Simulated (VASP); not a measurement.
# Al16Ni16H in VASP: single point with PBE+D3(BJ)

Aim: the single point of Al16Ni16H with PBE+D3(BJ).

Everything below comes from runs of VASP 6.6.1. Logs are shortened: lines on timing, memory, paths and dates and some standing lists are left out, and cuts for length are marked.

## 1. The cell of the first run

The cell holds a slab with vacuum, 33 atoms: a = 5.715 Å, b = 8.082 Å, c = 25.062 Å, α = 90.00°, β = 90.00°, γ = 90.00°.

## 2. Single point, PBE+D3(BJ)

The input, INCAR:

```
SYSTEM = Al16Ni16H
PREC = Accurate ; ENCUT = 520
EDIFF = 1E-6 ; ISMEAR = 0
SIGMA = 0.1 ; LREAL = Auto
LASPH = .True. ; NELM = 120
ALGO = Normal ; ISIF = 2
LWAVE = .False. ; LCHARG = .False.
LDIPOL = .True. ; IDIPOL = 3
DIPOL = 0.5 0.5 0.466 ; GGA = PE
IVDW = 12 ; NBANDS = 126
GGA_COMPAT = .False. ; NELMDL = -8
```

The input, KPOINTS:

```
regular mesh
0
Gamma
  5 4 1
  0 0 0
```

The input, POSCAR:

```
Al16Ni16H
1.0
    5.7148460094      0.0000000000      0.0000000000
    0.0000000000      8.0820127334      0.0000000000
    0.0000000000      0.0000000000     25.0615095501
Al Ni H
16 16 1
Direct
    0.0000000000      0.2500000000      0.3391655233
    0.0000000000      0.7500000000      0.3391655233
    0.5000000000      0.2500000000      0.3391655233
    0.5000000000      0.7500000000      0.3391655233
    0.0000000000      0.5000000000      0.4197872902
    0.0000000000      0.0000000000      0.4197872902
    0.5000000000      0.5000000000      0.4197872902
    0.5000000000      0.0000000000      0.4197872902
    0.0000000000      0.7490942055      0.4997516522
    0.0000000000      0.2509057945      0.4997516522
    0.5000000000      0.7509979981      0.5010833281
    0.5000000000      0.2490020019      0.5010833281
    0.0000000000      0.0000000000      0.5857188910
    0.0000000000      0.5000000000      0.5835275467
    0.5000000000      0.0000000000      0.5835946430
    0.5000000000      0.5000000000      0.5891735280
    0.2500000000      0.5000000000      0.3391655233
    0.2500000000      0.0000000000      0.3391655233
    0.7500000000      0.5000000000      0.3391655233
    0.7500000000      0.0000000000      0.3391655233
    0.2500000000      0.7500000000      0.4197872902
    0.2500000000      0.2500000000      0.4197872902
    0.7500000000      0.7500000000      0.4197872902
    0.7500000000      0.2500000000      0.4197872902
    0.2481167783      0.0000000000      0.4984292723
    0.2548404146      0.5000000000      0.5011825064
    0.7518832217      0.0000000000      0.4984292723
    0.7451595854      0.5000000000      0.5011825064
    0.2434014774      0.2471475159      0.5767489485
    0.2434014774      0.7528524841      0.5767489485
    0.7565985226      0.2471475159      0.5767489485
    0.7565985226      0.7528524841      0.5767489485
    0.5000000000      0.5000000000      0.6541382710
```

Potentials or basis: VASP PAW PBE potentials, release 64 (Al, Ni, H).

The run is started by

```
$ cat potpaw_PBE.64/Al/POTCAR potpaw_PBE.64/Ni/POTCAR potpaw_PBE.64/H/POTCAR > POTCAR
$ mpirun -np 1 vasp_std > vasp.out
```

OUTCAR:

```text
SYSTEM = Al16Ni16H
   PREC = Accurate
   ENCUT = 520
   EDIFF = 1E-6
   ISMEAR = 0
   LREAL = Auto
   LASPH = .True.
   NELM = 120
   ISIF = 2
   GGA = PE
   IVDW = 12
   NELMDL = -8
 IVDW          = 12

 ion  position               nearest neighbor table
   1  0.000  0.250  0.339-  22 2.47  24 2.47  19 2.47  20 2.47  17 2.47  18 2.47   5 2.86   6 2.86
                             3 2.86   3 2.86
   2  0.000  0.750  0.339-  21 2.47  23 2.47  19 2.47  20 2.47  17 2.47  18 2.47   5 2.86   6 2.86
                             4 2.86   4 2.86
   3  0.500  0.250  0.339-  22 2.47  24 2.47  19 2.47  20 2.47  17 2.47  18 2.47   7 2.86   8 2.86
                             1 2.86   1 2.86
   4  0.500  0.750  0.339-  21 2.47  23 2.47  19 2.47  20 2.47  17 2.47  18 2.47   7 2.86   8 2.86
                             2 2.86   2 2.86
   5  0.000  0.500  0.420-  17 2.47  19 2.47  21 2.47  22 2.47  23 2.47  24 2.47  26 2.51  28 2.51
                             9 2.84  10 2.84   1 2.86   2 2.86   7 2.86   7 2.86
   6  0.000  0.000  0.420-  25 2.43  27 2.43  18 2.47  20 2.47  23 2.47  24 2.47  21 2.47  22 2.47
                             9 2.85  10 2.85   1 2.86   2 2.86   8 2.86   8 2.86
   7  0.500  0.500  0.420-  17 2.47  19 2.47  21 2.47  22 2.47  23 2.47  24 2.47  26 2.47  28 2.47
                             3 2.86   4 2.86   5 2.86   5 2.86  12 2.88  11 2.88
   8  0.500  0.000  0.420-  25 2.44  27 2.44  18 2.47  20 2.47  23 2.47  24 2.47  21 2.47  22 2.47
                             3 2.86   4 2.86   6 2.86   6 2.86  12 2.86  11 2.86
   9  0.000  0.749  0.500-  30 2.38  32 2.38  21 2.46  23 2.46  25 2.47  27 2.47  26 2.48  28 2.48
[... 32 lines left out ...]
                            29 2.80  30 2.80  21 2.82  22 2.82  27 2.84  27 2.88
  26  0.255  0.500  0.501-  11 2.47  12 2.47   7 2.47   9 2.48  10 2.48   5 2.51  14 2.53  16 2.61
                            29 2.79  30 2.79  28 2.80  22 2.87  21 2.87  28 2.91
  27  0.752  0.000  0.498-   6 2.43   8 2.44   9 2.47  10 2.47  11 2.48  12 2.48  15 2.57  13 2.61
                            31 2.80  32 2.80  23 2.82  24 2.82  25 2.84  25 2.88
  28  0.745  0.500  0.501-  11 2.47  12 2.47   7 2.47   9 2.48  10 2.48   5 2.51  14 2.53  16 2.61
                            31 2.79  32 2.79  26 2.80  24 2.87  23 2.87  26 2.91
  29  0.243  0.247  0.577-  10 2.38  12 2.40  13 2.44  14 2.48  15 2.48  16 2.53  31 2.78  26 2.79
                            25 2.80  31 2.93
  30  0.243  0.753  0.577-   9 2.38  11 2.40  13 2.44  14 2.48  15 2.48  16 2.53  32 2.78  26 2.79
                            25 2.80  32 2.93
  31  0.757  0.247  0.577-  10 2.38  12 2.40  13 2.44  14 2.48  15 2.48  16 2.53  29 2.78  28 2.79
                            27 2.80  29 2.93
  32  0.757  0.753  0.577-   9 2.38  11 2.40  13 2.44  14 2.48  15 2.48  16 2.53  30 2.78  28 2.79
                            27 2.80  30 2.93
  33  0.500  0.500  0.654-  16 1.63

  LATTYP: Found a simple orthorhombic cell.
 ALAT       =     5.7148460094
 B/A-ratio  =     1.4142135624
 C/A-ratio  =     4.3853341820

  Lattice vectors:

 A1 = (   5.7148460094,   0.0000000000,   0.0000000000)
 A2 = (   0.0000000000,   8.0820127334,   0.0000000000)
 A3 = (   0.0000000000,   0.0000000000,  25.0615095501)

Analysis of symmetry for initial positions (statically):
=====================================================================
 Subroutine PRICEL returns:
 Original cell was already a primitive cell.

 Routine SETGRP: Setting up the symmetry group for a
 simple orthorhombic supercell.

 Subroutine GETGRP returns: Found  4 space group operations
 (whereof  4 operations were pure point group operations)
 out of a pool of  8 trial point group operations.

The static configuration has the point symmetry C_2v.

Analysis of symmetry for dynamics (positions and initial velocities):
=====================================================================
 Subroutine PRICEL returns:
 Original cell was already a primitive cell.

 Routine SETGRP: Setting up the symmetry group for a
 simple orthorhombic supercell.

 Subroutine GETGRP returns: Found  4 space group operations
 (whereof  4 operations were pure point group operations)
 out of a pool of  8 trial point group operations.

The dynamic configuration has the point symmetry C_2v.

 Subroutine INISYM returns: Found  4 space group operations
 (whereof  4 operations are pure point group operations),
 and found     1 'primitive' translations

----------------------------------------------------------------------------------------

                                     Primitive cell

  volume of cell :    1157.5274

  direct lattice vectors                    reciprocal lattice vectors
     5.714846009  0.000000000  0.000000000     0.174982843  0.000000000  0.000000000
     0.000000000  8.082012733  0.000000000     0.000000000  0.123731555  0.000000000
     0.000000000  0.000000000 25.061509550     0.000000000  0.000000000  0.039901826

  length of vectors
     5.714846009  8.082012733 25.061509550     0.174982843  0.123731555  0.039901826
[... 83 lines left out ...]
     0.034996569  0.000000000  0.000000000     0.200000000  0.000000000  0.000000000
     0.000000000  0.030932889  0.000000000     0.000000000  0.250000000  0.000000000
     0.000000000  0.000000000  0.039901826     0.000000000  0.000000000  1.000000000

  Length of vectors
     0.034996569  0.030932889  0.039901826

  Shift w.r.t. Gamma in fractional coordinates (k-lattice)
     0.000000000  0.000000000  0.000000000

 Subroutine IBZKPT returns following result:
 ===========================================

 Found      9 irreducible k-points:

 Following reciprocal coordinates:
            Coordinates               Weight
  0.000000  0.000000  0.000000      1.000000
  0.200000  0.000000  0.000000      2.000000
  0.400000  0.000000  0.000000      2.000000
  0.000000  0.250000  0.000000      2.000000
  0.200000  0.250000  0.000000      4.000000
  0.400000  0.250000  0.000000      4.000000
  0.000000  0.500000  0.000000      1.000000
  0.200000  0.500000  0.000000      2.000000
  0.400000  0.500000  0.000000      2.000000
   k-points           NKPTS =      9   k-points in BZ     NKDIM =      9   number of bands    NBANDS=    126
   number of dos      NEDOS =    301   number of ions     NIONS =     33
   total plane-waves  NPLWV = 552960
   dimension x,y,z NGX =    48 NGY =   60 NGZ =  192
   dimension x,y,z NGXF=    96 NGYF=  120 NGZF=  384
   ions per type =              16  16   1
   NGX,Y,Z   is equivalent  to a cutoff of  13.96, 12.34, 12.74 a.u.
   NGXF,Y,Z  is equivalent  to a cutoff of  27.93, 24.68, 25.47 a.u.
 SYSTEM =  Al16Ni16H
   PREC   = accura    normal or accurate (medium, high low for compatibility)
   ISTART =      0    job   : 0-new  1-cont  2-samecut
   ICHARG =      2    charge: 1-file 2-atom 10-const
   ISPIN  =      1    spin polarized calculation?
   LNONCOLLINEAR =      F non collinear calculations
   LSORBIT =      F    spin-orbit coupling
   LASPH  =      T    aspherical Exc in radial PAW
   ENCUT  =  520.0 eV  38.22 Ry    6.18 a.u.  10.63 15.03 46.60*2*pi/ulx,y,z
   NELM   =    120;   NELMIN=  2; NELMDL= -8     # of ELM steps
   EDIFF  = 0.1E-05   stopping-criterion for ELM
   LREAL  =      T    real-space projection
   EDIFFG = 0.1E-04   stopping-criterion for IOM
   NSW    =      0    number of steps for IOM
   IBRION =     -1    ionic relax: 0-MD 1-quasi-New 2-CG
   NFREE  =      0    steps in history (QN), initial steepest desc. (CG)
   ISIF   =      2    stress and relaxation
   ISYM   =      2    0-nonsym 1-usesym 2-fastsym
   POTIM  = 0.5000    time-step for ionic-motion
   TEBEG  =    0.0;   TEEND  =   0.0 temperature during run
   PSTRESS=    0.0 pullay stress
   NELECT =     209.0000    total number of electrons
   NUPDOWN=      -1.0000    fix difference up-down
   EMIN   =  10.00;   EMAX   =-10.00  energy-range for DOS
   EFERMI =   0.00;   METHOD = LEGACY
   ISMEAR =     0;   SIGMA  =   0.10  broadening in eV -4-tet -1-fermi 0-gaus
   EFERMI_NEDOS =   21; number of points for ismear=-14 and -15
   IALGO  =     38    algorithm
   IMIX   =      4    mixing-type and parameters
     AMIX     =   0.40;   BMIX     =  1.00
     AMIX_MAG =   1.60;   BMIX_MAG =  1.00
  volume/ion in A,a.u.               =      35.08       236.71
  Fermi-wavevector in a.u.,A,eV,Ry     =   0.925294  1.748552 11.648891  0.856169
  Thomas-Fermi vector in A             =   2.051133
   LORBIT       =      0    0 simple, 1 ext, 2 COOP (PROOUT), +10 PAW based schemes
   GGA     = PE    functional components
   LHFCALC =     F    Hartree Fock is set to
   AEXX    =    0.0000 exact exchange contribution
   IVDW    =    12    specifies the selected vdW correction
   LEPSILON=     F    determine dielectric tensor
   LRPA    =     F    only Hartree local field effects (RPA)
 non-spin polarized calculation
 Gauss-broadening in eV      SIGMA  =   0.10
  energy-cutoff  :      520.00
  volume of cell :     1157.53
 maximum number of plane-waves:     31226
 NGX is ok and might be reduce to    48

 dipolmoment           0.000000      0.000000     -0.113536 electrons x Angstroem

 number of electron     208.9999991 magnetization

 dipolmoment           0.000000      0.000000      0.036826 electrons x Angstroem

 Free energy of the ion-electron system (eV)
  ---------------------------------------------------
  ext. energy  EPLUGINS =         0.00000000
  ---------------------------------------------------
  free energy    TOTEN  =      -162.08990603 eV

  energy without entropy =     -161.98347031  energy(sigma->0) =     -162.03668817

 E-fermi :   0.0496     XC(G=0):  -4.7758

 val. band max:        0.0456307125   @ k =   0.2000   0.5000   0.0000
 cond. band min:       0.0556102104   @ k =   0.2000   0.0000   0.0000
 fundamental gap:      0.0099794979
 Fermi energy:         0.0496036508

 k-point     1 :       0.0000    0.0000    0.0000
  band No.  band energies     occupation
      1     -10.7114      2.00000
      2      -9.2407      2.00000
      3      -8.5079      2.00000
      4      -8.4409      2.00000
      5      -7.3075      2.00000
      6      -7.1210      2.00000
[... 1060 lines left out ...]
    115       2.0917      0.00000
    116       2.1880      0.00000
 [bands above 116 left out]

------------------------ aborting loop because EDIFF is reached ----------------------------------------

 vacuum level on the upper side and lower side of the slab       (xc-potential included)        -0.059        -0.197

 Edisp (eV)  -10.64829

 E8    (eV) :    -4.8679

  FORCE on cell =-STRESS in cart. coord.  units (eV):
  Direction    XX          YY          ZZ          XY          YZ          ZX
  --------------------------------------------------------------------------------------
  -------------------------------------------------------------------------------------
  Total     -14.09117   -10.34941     0.29164     0.00000     0.00000     0.00000
  in kB     -19.50411   -14.32501     0.40367     0.00000     0.00000     0.00000
  external pressure =      -11.14 kB  Pullay stress =        0.00 kB

 VOLUME and BASIS-vectors are now :
 -----------------------------------------------------------------------------
  energy-cutoff  :      520.00
  volume of cell :     1157.53
      direct lattice vectors                 reciprocal lattice vectors
     5.714846009  0.000000000  0.000000000     0.174982843  0.000000000  0.000000000
     0.000000000  8.082012733  0.000000000     0.000000000  0.123731555  0.000000000
     0.000000000  0.000000000 25.061509550     0.000000000  0.000000000  0.039901826

 POSITION                                       TOTAL-FORCE (eV/Angst)
 -----------------------------------------------------------------------------------
      0.00000      2.02050      8.50000         0.000000      0.029484     -0.570239
      0.00000      6.06151      8.50000         0.000000     -0.029484     -0.570239
      2.85742      2.02050      8.50000         0.000000     -0.008684     -0.627093
      2.85742      6.06151      8.50000         0.000000      0.008684     -0.627093
      0.00000      4.04101     10.52050         0.000000     -0.000000     -0.170139
      0.00000      0.00000     10.52050         0.000000     -0.000000     -0.558540
[... 25 lines left out ...]
      4.32384      6.08456     14.45420        -0.000065     -0.001898      0.012791
      2.85742      4.04101     16.39369         0.000000     -0.000000     -0.006174
 -----------------------------------------------------------------------------------
    total drift:                                0.000000      0.000000     -0.025496

  FREE ENERGIE OF THE ION-ELECTRON SYSTEM (eV)
  ---------------------------------------------------
  free  energy   TOTEN  =      -172.7381951196 eV

  energy  without entropy=     -172.6317594005  energy(sigma->0) =     -172.68497726

 vacuum level on the upper side and lower side of the slab         4.947         4.807
```

Run time: 2 h. Hardware: 1 thread of Oxide Virtual Turin-like, shared host; peak memory 1.5 GiB.

Results:

- Free energy: -172.7382 eV
- Largest force: 0.627 eV/Å
- Band gap on the k mesh: zero (an odd number of electrons rules out a gap without spin polarisation)
- Dispersion energy per atom: -0.323 eV

Forces on the atoms (eV/Å):
```
Al   0.000  0.029 -0.570
Al   0.000 -0.029 -0.570
Al   0.000 -0.009 -0.627
Al   0.000  0.009 -0.627
Al   0.000  0.000 -0.170
Al   0.000  0.000 -0.559
Al   0.000  0.000 -0.282
Al   0.000  0.000 -0.398
Al   0.000  0.003 -0.007
Al   0.000 -0.003 -0.007
Al   0.000 -0.001 -0.007
Al   0.000  0.001 -0.007
Al   0.000  0.000 -0.012
Al   0.000  0.000 -0.017
Al   0.000  0.000 -0.012
Al   0.000  0.000 -0.018
Ni  -0.033  0.000  0.571
Ni   0.060  0.000  0.522
Ni   0.033  0.000  0.571
Ni  -0.060  0.000  0.522
Ni   0.048 -0.019  0.400
Ni   0.048  0.019  0.400
Ni  -0.048 -0.019  0.400
Ni  -0.048  0.019  0.400
Ni  -0.001  0.000  0.015
Ni   0.001  0.000  0.014
Ni   0.001  0.000  0.015
Ni  -0.001  0.000  0.014
Ni   0.000  0.002  0.013
Ni   0.000 -0.002  0.013
Ni   0.000  0.002  0.013
Ni   0.000 -0.002  0.013
H    0.000  0.000 -0.006
```

Levels at points of the mesh, in eV from the Fermi level:
```tsv
k point	band 101	band 102	band 103	band 104	band 105	band 106	band 107	band 108	band 109	band 110
(0.00, 0.00, 0.00)	-0.79	-0.58	-0.47	-0.45	-0.38	-0.29	0.01	0.16	0.26	0.45
(0.00, 0.50, 0.00)	-0.50	-0.42	-0.41	-0.31	-0.30	-0.17	0.01	0.15	0.15	0.18
```

Spin polarisation is off, so any magnetic state and its effect on volume and gap are missing.
